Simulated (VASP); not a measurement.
A run of VASP 6.6.1:

Contents of INCAR:

```
SYSTEM = YSi2Ir2
ALGO = Normal
EDIFF = 1E-6
ENCUT = 500
GGA = PS
GGA_COMPAT = .FALSE.
ISIF = 2
ISMEAR = 0
LASPH = .TRUE.
LCHARG = .FALSE.
LREAL = .FALSE.
LWAVE = .FALSE.
NBANDS = 48
NELM = 120
PREC = Accurate
SIGMA = 0.1
```

The input KPOINTS:

```
k-points
0
G
  4 4 2
  0 0 0
```

File POSCAR:

```
YSi2Ir2
1.0
    4.0720000000      0.0000000000      0.0000000000
    0.0000000000      4.0720000000      0.0000000000
    0.0000000000      0.0000000000      9.7200000000
Y Si Ir
2 4 4
Direct
    0.5000000000      0.0000000000      0.2520000000
    0.0000000000      0.5000000000      0.7480000000
    0.0000000000      0.0000000000      0.5000000000
    0.5000000000      0.5000000000      0.5000000000
    0.5000000000      0.0000000000      0.8670000000
    0.0000000000      0.5000000000      0.1330000000
    0.0000000000      0.0000000000      0.0000000000
    0.5000000000      0.5000000000      0.0000000000
    0.5000000000      0.0000000000      0.6260000000
    0.0000000000      0.5000000000      0.3740000000
```

Potentials or basis: VASP PAW PBE potentials, release 64 (Y_sv, Si, Ir).

Launch:

```sh
$ cat potpaw_PBE.64/Y_sv/POTCAR potpaw_PBE.64/Si/POTCAR potpaw_PBE.64/Ir/POTCAR > POTCAR
$ mpirun -np 1 vasp_std > vasp.out
```

Hardware: 1 thread of Intel Xeon 8481C (shared host).

Problem. Estimate the wall time of this run.

Solution. Wall time 2.8 min on 1 thread of Intel Xeon 8481C (shared host), peak memory 0.29 GiB. Counts: scf iterations 15, k points 12.
